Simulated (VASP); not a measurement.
# PbS (P4/nmm) in VASP: relaxation of shape and atoms at fixed volume with PBE

Aim: the relaxation of shape and atoms at fixed volume of PbS with PBE.

All numbers are computed with VASP 6.6.1; they aren't measurements. Logs are shortened: lines on timing, memory, paths and dates and some standing lists are left out, and cuts for length are marked.

## 1. The cell of the first run

Symmetry: P4/nmm, No. 129, tetragonal system. The conventional cell has a = 4.331 Å, b = 4.331 Å, c = 6.127 Å, α = 90.00°, β = 90.00°, γ = 90.00°. Pb (site symmetry 4mm) has 6 S at 3.05 to 3.08 Å within 4.0 Å. S (site symmetry 4mm) has 6 Pb at 3.05 to 3.08 Å within 4.0 Å.

## 2. Relaxation of shape and atoms at fixed volume, PBE (28.74 Å³/atom)

File INCAR:

```
SYSTEM = PbS
PREC = Accurate
ENCUT = 600
EDIFF = 1E-7
ISMEAR = 0
SIGMA = 0.02
LREAL = .FALSE.
LASPH = .TRUE.
NELM = 100
ALGO = Normal
ISIF = 4
LWAVE = .FALSE.
LCHARG = .FALSE.
GGA = PE
IBRION = 2
NSW = 50
EDIFFG = -0.01
```

File KPOINTS:

```
Automatic mesh
0
G
  8 8 6
  0 0 0
```

File POSCAR:

```
PbS
1.0
    4.3313697310      0.0000000000      0.0000000000
    0.0000000000      4.3313697310      0.0000000000
    0.0000000000      0.0000000000      6.1269551714
Pb S
2 2
Direct
    0.5000000000      0.0000000000      0.7488913845
    0.0000000000      0.5000000000      0.2511086155
    0.5000000000      0.0000000000      0.2514106328
    0.0000000000      0.5000000000      0.7485893672
```

Potentials or basis: VASP PAW PBE potentials, release 64 (Pb_d, S).

Run with:

```
$ cat potpaw_PBE.64/Pb_d/POTCAR potpaw_PBE.64/S/POTCAR > POTCAR
$ mpirun -np 1 vasp_std > vasp.out
```

OUTCAR:

```text
SYSTEM = PbS
   PREC = Accurate
   ENCUT = 600
   EDIFF = 1E-7
   ISMEAR = 0
   LREAL = .FALSE.
   LASPH = .TRUE.
   NELM = 100
   ISIF = 4
   GGA = PE
   IBRION = 2
   NSW = 50
   EDIFFG = -0.01

 ion  position               nearest neighbor table
   1  0.500  0.000  0.749-   3 3.05   4 3.06   4 3.06   4 3.06   4 3.06   3 3.08
   2  0.000  0.500  0.251-   4 3.05   3 3.06   3 3.06   3 3.06   3 3.06   4 3.08
   3  0.500  0.000  0.251-   1 3.05   2 3.06   2 3.06   2 3.06   2 3.06   1 3.08
   4  0.000  0.500  0.749-   2 3.05   1 3.06   1 3.06   1 3.06   1 3.06   2 3.08

  LATTYP: Found a simple tetragonal cell.
 ALAT       =     4.3313697310
 C/A-ratio  =     1.4145537213

  Lattice vectors:

 A1 = (   4.3313697310,   0.0000000000,   0.0000000000)
 A2 = (   0.0000000000,   4.3313697310,   0.0000000000)
 A3 = (   0.0000000000,   0.0000000000,   6.1269551714)

Analysis of symmetry for initial positions (statically):
=====================================================================
 Subroutine PRICEL returns:
 Original cell was already a primitive cell.

 Routine SETGRP: Setting up the symmetry group for a
 simple tetragonal supercell.

 Subroutine GETGRP returns: Found 16 space group operations
 (whereof  8 operations were pure point group operations)
 out of a pool of 16 trial point group operations.

The static configuration has the point symmetry D_2d.
 The point group associated with its full space group is D_4h.

Analysis of symmetry for dynamics (positions and initial velocities):
=====================================================================
 Subroutine PRICEL returns:
 Original cell was already a primitive cell.

 Routine SETGRP: Setting up the symmetry group for a
 simple tetragonal supercell.

 Subroutine GETGRP returns: Found 16 space group operations
 (whereof  8 operations were pure point group operations)
 out of a pool of 16 trial point group operations.

The dynamic configuration has the point symmetry D_2d.
 The point group associated with its full space group is D_4h.

 Subroutine INISYM returns: Found 16 space group operations
 (whereof  8 operations are pure point group operations),
 and found     1 'primitive' translations

----------------------------------------------------------------------------------------

                                     Primitive cell

  volume of cell :     114.9464

  direct lattice vectors                    reciprocal lattice vectors
     4.331369731  0.000000000  0.000000000     0.230873849  0.000000000  0.000000000
     0.000000000  4.331369731  0.000000000     0.000000000  0.230873849  0.000000000
     0.000000000  0.000000000  6.126955171     0.000000000  0.000000000  0.163213207

  length of vectors
     4.331369731  4.331369731  6.126955171     0.230873849  0.230873849  0.163213207

  position of ions in fractional coordinates (direct lattice)
     0.500000000  0.000000000  0.748891384
     0.000000000  0.500000000  0.251108616
     0.500000000  0.000000000  0.251410633
     0.000000000  0.500000000  0.748589367

  ion indices of the primitive-cell ions
   primitive index   ion index
                 1           1
                 2           2
                 3           3
                 4           4

----------------------------------------------------------------------------------------

 KPOINTS: Automatic mesh

Automatic generation of k-mesh.
 Grid dimensions read from file:
 generate k-points for:    8    8    6

 Generating k-lattice:

  Cartesian coordinates                     Fractional coordinates (reciprocal lattice)
     0.028859231  0.000000000  0.000000000     0.125000000  0.000000000  0.000000000
     0.000000000  0.028859231  0.000000000     0.000000000  0.125000000  0.000000000
     0.000000000  0.000000000  0.027202201     0.000000000  0.000000000  0.166666667

  Length of vectors
     0.028859231  0.028859231  0.027202201

  Shift w.r.t. Gamma in fractional coordinates (k-lattice)
     0.000000000  0.000000000  0.000000000

 Subroutine IBZKPT returns following result:
 ===========================================

 Found     60 irreducible k-points:

 Following reciprocal coordinates:
            Coordinates               Weight
  0.000000  0.000000  0.000000      1.000000
  0.125000  0.000000  0.000000      4.000000
  0.250000  0.000000  0.000000      4.000000
  0.375000  0.000000  0.000000      4.000000
  0.500000  0.000000  0.000000      2.000000
  0.125000  0.125000  0.000000      4.000000
[... 16 lines left out ...]
  0.375000  0.125000  0.166667     16.000000
  0.500000  0.125000  0.166667      8.000000
 [... further k-points ...]
   k-points           NKPTS =     60   k-points in BZ     NKDIM =     60   number of bands    NBANDS=     24
   number of dos      NEDOS =    301   number of ions     NIONS =      4
   total plane-waves  NPLWV =  64800
   dimension x,y,z NGX =    36 NGY =   36 NGZ =   50
   dimension x,y,z NGXF=    72 NGYF=   72 NGZF=  100
   ions per type =               2   2
   NGX,Y,Z   is equivalent  to a cutoff of  13.82, 13.82, 13.57 a.u.
   NGXF,Y,Z  is equivalent  to a cutoff of  27.63, 27.63, 27.13 a.u.
 SYSTEM =  PbS
   PREC   = accura    normal or accurate (medium, high low for compatibility)
   ISTART =      0    job   : 0-new  1-cont  2-samecut
   ICHARG =      2    charge: 1-file 2-atom 10-const
   ISPIN  =      1    spin polarized calculation?
   LNONCOLLINEAR =      F non collinear calculations
   LSORBIT =      F    spin-orbit coupling
   LASPH  =      T    aspherical Exc in radial PAW
   ENCUT  =  600.0 eV  44.10 Ry    6.64 a.u.   8.65  8.65 12.24*2*pi/ulx,y,z
   NELM   =    100;   NELMIN=  2; NELMDL= -5     # of ELM steps
   EDIFF  = 0.1E-06   stopping-criterion for ELM
   LREAL  =      F    real-space projection
   EDIFFG = -.1E-01   stopping-criterion for IOM
   NSW    =     50    number of steps for IOM
   IBRION =      2    ionic relax: 0-MD 1-quasi-New 2-CG
   NFREE  =      1    steps in history (QN), initial steepest desc. (CG)
   ISIF   =      4    stress and relaxation
   ISYM   =      2    0-nonsym 1-usesym 2-fastsym
   POTIM  = 0.5000    time-step for ionic-motion
   TEBEG  =    0.0;   TEEND  =   0.0 temperature during run
   PSTRESS=    0.0 pullay stress
   NELECT =      40.0000    total number of electrons
   NUPDOWN=      -1.0000    fix difference up-down
   EMIN   =  10.00;   EMAX   =-10.00  energy-range for DOS
   EFERMI =   0.00;   METHOD = LEGACY
   ISMEAR =     0;   SIGMA  =   0.02  broadening in eV -4-tet -1-fermi 0-gaus
   EFERMI_NEDOS =   21; number of points for ismear=-14 and -15
   IALGO  =     38    algorithm
   IMIX   =      4    mixing-type and parameters
     AMIX     =   0.40;   BMIX     =  1.00
     AMIX_MAG =   1.60;   BMIX_MAG =  1.00
  volume/ion in A,a.u.               =      28.74       193.92
  Fermi-wavevector in a.u.,A,eV,Ry     =   1.151498  2.176015 18.040605  1.325947
  Thomas-Fermi vector in A             =   2.288155
   LORBIT       =      0    0 simple, 1 ext, 2 COOP (PROOUT), +10 PAW based schemes
   GGA     = PE    functional components
   LHFCALC =     F    Hartree Fock is set to
   AEXX    =    0.0000 exact exchange contribution
   IVDW    =     0    specifies the selected vdW correction
   LEPSILON=     F    determine dielectric tensor
   LRPA    =     F    only Hartree local field effects (RPA)
 conjugate gradient relaxation of ions
 non-spin polarized calculation
 Gauss-broadening in eV      SIGMA  =   0.02
  energy-cutoff  :      600.00
  volume of cell :      114.95
 maximum number of plane-waves:      3872
 NGX is ok and might be reduce to    36

 number of electron      40.0000003 magnetization

 Free energy of the ion-electron system (eV)
  ---------------------------------------------------
  ext. energy  EPLUGINS =         0.00000000
  ---------------------------------------------------
  free energy    TOTEN  =       -17.48203421 eV

  energy without entropy =      -17.48203421  energy(sigma->0) =      -17.48203421

 E-fermi :   4.6736     XC(G=0):  -9.2346

 val. band max:        4.5290745665   @ k =   0.5000   0.0000   0.5000
 cond. band min:       5.2009971934   @ k =   0.5000   0.0000   0.5000
 fundamental gap:      0.6719226269
 Fermi energy:         4.6735893222

 k-point     1 :       0.0000    0.0000    0.0000
  band No.  band energies     occupation
      1     -12.1621      2.00000
      2     -12.1060      2.00000
      3     -12.0895      2.00000
      4     -12.0895      2.00000
      5     -12.0894      2.00000
      6     -12.0712      2.00000
[... 16 lines left out ...]
     23       9.5349      0.00000
     24       9.5353      0.00000

 k-point     2 :       0.1250    0.0000    0.0000
  band No.  band energies     occupation
      1     -12.1553      2.00000
      2     -12.1018      2.00000
      3     -12.0894      2.00000
      4     -12.0878      2.00000
      5     -12.0868      2.00000
      6     -12.0730      2.00000
[... 16 lines left out ...]
     23       8.9628      0.00000
     24       9.3448      0.00000

 k-point     3 :       0.2500    0.0000    0.0000
  band No.  band energies     occupation
      1     -12.1384      2.00000
      2     -12.0904      2.00000
      3     -12.0885      2.00000
      4     -12.0849      2.00000
      5     -12.0829      2.00000
      6     -12.0776      2.00000
[... 16 lines left out ...]
     23       7.9520      0.00000
     24       8.6109      0.00000
[... 514 lines left out ...]
 k-point    23 :       0.3750    0.1250    0.1667
  band No.  band energies     occupation
      1     -12.1178      2.00000
      2     -12.0997      2.00000
      3     -12.0888      2.00000
      4     -12.0830      2.00000
      5     -12.0809      2.00000
      6     -12.0731      2.00000
[... 16 lines left out ...]
     23       7.8921      0.00000
     24       8.2635      0.00000

 k-point    24 :       0.5000    0.1250    0.1667
  band No.  band energies     occupation
      1     -12.1083      2.00000
      2     -12.1083      2.00000
      3     -12.0860      2.00000
      4     -12.0860      2.00000
      5     -12.0800      2.00000
      6     -12.0800      2.00000
[... 16 lines left out ...]
     23       7.7234      0.00000
     24       7.7234      0.00000

 [... further k-points ...]

------------------------ aborting loop because EDIFF is reached ----------------------------------------

  FORCE on cell =-STRESS in cart. coord.  units (eV):
  Direction    XX          YY          ZZ          XY          YZ          ZX
  --------------------------------------------------------------------------------------
  -------------------------------------------------------------------------------------
  Total       -1.9438240     -1.9438240     -1.9383678      0.0000000      0.0000000      0.0000000
  in kB      -27.0939481    -27.0939481    -27.0178973      0.0000000      0.0000000      0.0000000
  external PRESSURE =     -27.0685978 kB  Pullay stress =       0.0000000 kB

 VOLUME and BASIS-vectors are now :
 -----------------------------------------------------------------------------
  energy-cutoff  :      600.00
  volume of cell :      114.95
      direct lattice vectors                 reciprocal lattice vectors
     4.331369731  0.000000000  0.000000000     0.230873849  0.000000000  0.000000000
     0.000000000  4.331369731  0.000000000     0.000000000  0.230873849  0.000000000
     0.000000000  0.000000000  6.126955171     0.000000000  0.000000000  0.163213207

 POSITION                                       TOTAL-FORCE (eV/Angst)
 -----------------------------------------------------------------------------------
      2.16568      0.00000      4.58842         0.000000     -0.000000     -0.004813
      0.00000      2.16568      1.53853         0.000000     -0.000000      0.004813
      2.16568      0.00000      1.54038         0.000000     -0.000000      0.002339
      0.00000      2.16568      4.58657         0.000000      0.000000     -0.002339
 -----------------------------------------------------------------------------------
    total drift:                                0.000000      0.000000     -0.000000

  FREE ENERGIE OF THE ION-ELECTRON SYSTEM (eV)
  ---------------------------------------------------
  free  energy   TOTEN  =       -17.4820342065 eV

  energy  without entropy=      -17.4820342065  energy(sigma->0) =      -17.48203421

 reached required accuracy - stopping structural energy minimisation
```

Wall time 2 min (1 thread of Intel Xeon Platinum 8488C (Sapphire Rapids), shared host); peak memory 0.35 GiB.

What came out:

* Free energy: -17.4820 eV
* Pressure after relaxing: -2.7 GPa
* Largest force after relaxing: 0.005 eV/Å
* Band gap on the k mesh: 0.67 eV

Forces in eV/Å, atoms in the order of the input:
```
Pb   0.000  0.000 -0.005
Pb   0.000  0.000  0.005
S    0.000  0.000  0.002
S    0.000  0.000 -0.002
```

Final structure:
```
Pb S
1.0
     4.33137    0.00000    0.00000
     0.00000    4.33137    0.00000
     0.00000    0.00000    6.12696
Pb S
2 2
Direct
  0.50000 0.00000 0.74889
  0.00000 0.50000 0.25111
  0.50000 0.00000 0.25141
  0.00000 0.50000 0.74859
```

Caveat: the relaxation stopped at its first step, so nothing moved; spin-orbit coupling is left out, which moves the levels of the heavy elements. A k mesh can miss the band edges.
